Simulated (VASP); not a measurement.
# HfO2 in VASP: further runs

Aim: see how the results for HfO2 move with the level of theory and the settings. Levels: PBE, LDA, r2SCAN. Tasks: single point.

Everything below comes from runs of VASP 6.6.1. Logs are shortened: lines on timing, memory, paths and dates and some standing lists are left out, and cuts for length are marked.

## Step 1: The cell of the first run

The cell holds a slab with vacuum, 3 atoms: a = 3.096 Å, b = 3.096 Å, c = 29.684 Å, α = 90.00°, β = 90.00°, γ = 120.00°.

## Step 2: Single point, PBE

Input file INCAR:

```
  PREC = Accurate
  ENCUT = 520
  EDIFF = 1E-7
  ISMEAR = 0
  SIGMA = 0.01
  LREAL = False
  LASPH = True
  NELM = 60
  ALGO = Normal
  ISIF = 2
  LWAVE = False
  LCHARG = True
  LDIPOL = True
  IDIPOL = 3
  DIPOL = 0.5 0.5 0.303
  GGA = PE
  LELF = True
  LVHAR = True
  LVACPOTAV = True
  NBANDS = 18
```

Input file KPOINTS:

```
regular mesh
0
Gamma
  12 12 1
```

Input file POSCAR:

```
HfO2
1.0
    3.0960359904      0.0000000000      0.0000000000
   -1.5480179952      2.6812458187      0.0000000000
    0.0000000000      0.0000000000     29.6840926408
Hf O
1 2
Direct
    0.3333333333      0.6666666667      0.3031926934
    0.6666666667      0.3333333333      0.3420346237
    0.6666666667      0.3333333333      0.2643507632
```

Potentials or basis: VASP PAW PBE potentials, release 64 (Hf_pv, O).

The run is started by

```bash
cat potpaw_PBE.64/Hf_pv/POTCAR potpaw_PBE.64/O/POTCAR > POTCAR
mpirun -np 1 vasp_std > vasp.out
```

OUTCAR:

```text
PREC = Accurate
   ENCUT = 520
   EDIFF = 1E-7
   ISMEAR = 0
   LREAL = False
   LASPH = True
   NELM = 60
   ISIF = 2
   GGA = PE

 ion  position               nearest neighbor table
   1  0.333  0.667  0.303-   3 2.13   3 2.13   3 2.13   2 2.13   2 2.13   2 2.13
   2  0.667  0.333  0.342-   1 2.13   1 2.13   1 2.13
   3  0.667  0.333  0.264-   1 2.13   1 2.13   1 2.13

  LATTYP: Found a hexagonal cell.
 ALAT       =     3.0960359904
 C/A-ratio  =     9.5877737639

  Lattice vectors:

 A1 = (   3.0960359904,   0.0000000000,   0.0000000000)
 A2 = (  -1.5480179952,   2.6812458187,   0.0000000000)
 A3 = (   0.0000000000,   0.0000000000,  29.6840926408)

Analysis of symmetry for initial positions (statically):
=====================================================================
 Subroutine PRICEL returns:
 Original cell was already a primitive cell.

 Routine SETGRP: Setting up the symmetry group for a
 hexagonal supercell.

 Subroutine GETGRP returns: Found 12 space group operations
 (whereof  6 operations were pure point group operations)
 out of a pool of 24 trial point group operations.

The static configuration has the point symmetry C_3v.
 The point group associated with its full space group is D_3h.

Analysis of symmetry for dynamics (positions and initial velocities):
=====================================================================
 Subroutine PRICEL returns:
 Original cell was already a primitive cell.

 Routine SETGRP: Setting up the symmetry group for a
 hexagonal supercell.

 Subroutine GETGRP returns: Found 12 space group operations
 (whereof  6 operations were pure point group operations)
 out of a pool of 24 trial point group operations.

The dynamic configuration has the point symmetry C_3v.
 The point group associated with its full space group is D_3h.

 Subroutine INISYM returns: Found 12 space group operations
 (whereof  6 operations are pure point group operations),
 and found     1 'primitive' translations

----------------------------------------------------------------------------------------

                                     Primitive cell

  volume of cell :     246.4146

  direct lattice vectors                    reciprocal lattice vectors
     3.096035990  0.000000000  0.000000000     0.322993661  0.186480477  0.000000000
    -1.548017995  2.681245819  0.000000000     0.000000000  0.372960955  0.000000000
[... 86 lines left out ...]
   NFREE  =      0    steps in history (QN), initial steepest desc. (CG)
   ISIF   =      2    stress and relaxation
   ISYM   =      2    0-nonsym 1-usesym 2-fastsym
   POTIM  = 0.5000    time-step for ionic-motion
   TEBEG  =    0.0;   TEEND  =   0.0 temperature during run
   PSTRESS=    0.0 pullay stress
   NELECT =      22.0000    total number of electrons
   NUPDOWN=      -1.0000    fix difference up-down
   EMIN   =  10.00;   EMAX   =-10.00  energy-range for DOS
   EFERMI =   0.00;   METHOD = LEGACY
   ISMEAR =     0;   SIGMA  =   0.01  broadening in eV -4-tet -1-fermi 0-gaus
   EFERMI_NEDOS =   21; number of points for ismear=-14 and -15
   IALGO  =     38    algorithm
   IMIX   =      4    mixing-type and parameters
     AMIX     =   0.40;   BMIX     =  1.00
     AMIX_MAG =   1.60;   BMIX_MAG =  1.00
  volume/ion in A,a.u.               =      82.14       554.30
  Fermi-wavevector in a.u.,A,eV,Ry     =   0.731690  1.382693  7.284148  0.535370
  Thomas-Fermi vector in A             =   1.823969
   LORBIT       =      0    0 simple, 1 ext, 2 COOP (PROOUT), +10 PAW based schemes
   GGA     = PE    functional components
   LHFCALC =     F    Hartree Fock is set to
   AEXX    =    0.0000 exact exchange contribution
   IVDW    =     0    specifies the selected vdW correction
   LEPSILON=     F    determine dielectric tensor
   LRPA    =     F    only Hartree local field effects (RPA)
 non-spin polarized calculation
 Gauss-broadening in eV      SIGMA  =   0.01
  energy-cutoff  :      520.00
  volume of cell :      246.41
 maximum number of plane-waves:      6696
 NGX is ok and might be reduce to    24
   NGX = 11   NGY = 11   NGZ =111

 dipolmoment           0.000000      0.000000     -0.000003 electrons x Angstroem

 number of electron      21.9999999 magnetization

 dipolmoment           0.000000      0.000000      0.000001 electrons x Angstroem

 Free energy of the ion-electron system (eV)
  ---------------------------------------------------
  ext. energy  EPLUGINS =         0.00000000
  ---------------------------------------------------
  free energy    TOTEN  =       -28.13767273 eV

  energy without entropy =      -28.13767273  energy(sigma->0) =      -28.13767273

 E-fermi :  -6.4108     XC(G=0):  -2.0144

 val. band max:       -6.5348395880   @ k =   0.1667   0.1667   0.0000
 cond. band min:      -4.5129812623   @ k =   0.2500   0.2500   0.0000
 fundamental gap:      2.0218583257
 Fermi energy:        -6.4108278201

 k-point     1 :       0.0000    0.0000    0.0000
  band No.  band energies     occupation
      1     -36.4172      2.00000
      2     -36.0170      2.00000
      3     -36.0170      2.00000
      4     -24.4287      2.00000
      5     -22.2948      2.00000
      6     -11.0291      2.00000
[... 376 lines left out ...]
      5     -22.9415      2.00000
      6     -10.9533      2.00000
[... 10 lines left out ...]
     17       6.3996      0.00000
     18       6.5598      0.00000

------------------------ aborting loop because EDIFF is reached ----------------------------------------

 vacuum level on the upper side and lower side of the slab       (xc-potential included)        -0.096        -0.093

  FORCE on cell =-STRESS in cart. coord.  units (eV):
  Direction    XX          YY          ZZ          XY          YZ          ZX
  --------------------------------------------------------------------------------------
  -------------------------------------------------------------------------------------
  Total        0.6274702      0.6274702      0.6104114      0.0000000      0.0000000      0.0000000
  in kB        4.0797850      4.0797850      3.9688692      0.0000000      0.0000000      0.0000000
  external PRESSURE =       4.0428131 kB  Pullay stress =       0.0000000 kB

 VOLUME and BASIS-vectors are now :
 -----------------------------------------------------------------------------
  energy-cutoff  :      520.00
  volume of cell :      246.41
      direct lattice vectors                 reciprocal lattice vectors
     3.096035990  0.000000000  0.000000000     0.322993661  0.186480477  0.000000000
    -1.548017995  2.681245819  0.000000000     0.000000000  0.372960955  0.000000000
     0.000000000  0.000000000 29.684092641     0.000000000  0.000000000  0.033688077

 POSITION                                       TOTAL-FORCE (eV/Angst)
 -----------------------------------------------------------------------------------
     -0.00000      1.78750      9.00000         0.000000      0.000000      0.000000
      1.54802      0.89375     10.15299         0.000000     -0.000000      0.286305
      1.54802      0.89375      7.84701        -0.000000     -0.000000     -0.286305
 -----------------------------------------------------------------------------------
    total drift:                               -0.000000      0.000000      0.000073

  FREE ENERGIE OF THE ION-ELECTRON SYSTEM (eV)
  ---------------------------------------------------
  free  energy   TOTEN  =       -28.1376727345 eV

  energy  without entropy=      -28.1376727345  energy(sigma->0) =      -28.13767273

 vacuum level on the upper side and lower side of the slab         1.618         1.618
```

stdout:

```text
POSCAR found type information on POSCAR HfO
 POSCAR found :  2 types and       3 ions
 scaLAPACK will be used
 LDA part: xc-table for (Slater+PW92), standard interpolation
 POSCAR, INCAR and KPOINTS ok, starting setup
 FFT: planning ... GRIDC
 FFT: planning ... GRID_SOFT
 FFT: planning ... GRID
 WAVECAR not read
 entering main loop
```

Wall time 4.4 min (1 thread of Intel Xeon 8259CL, shared host); peak memory 0.38 GiB.

What came out:

```
Free energy                            : -28.1377 eV
Largest force                          : 0.286 eV/Å
Band gap on the k mesh                 : 2.02 eV (least direct gap 2.12 eV)
Ionisation potential of the upper face : 8.15 eV
```

Forces on the atoms (eV/Å):
```
Hf   0.000  0.000  0.000
O    0.000  0.000  0.286
O    0.000  0.000 -0.286
```

Levels at points of the mesh, in eV from the valence-band top:
```
           k point  band 9  band 10  band 11  band 12  band 13  band 14
(0.00, 0.00, 0.00)   -1.83    -1.83    -0.23     3.59     5.43     6.22
(0.50, 0.00, 0.00)   -2.85    -1.65    -0.09     2.48     6.44     7.00
```

Caveat: spin-orbit coupling is left out, which moves the levels of the heavy elements.

(Continued in part 2 of 2.)
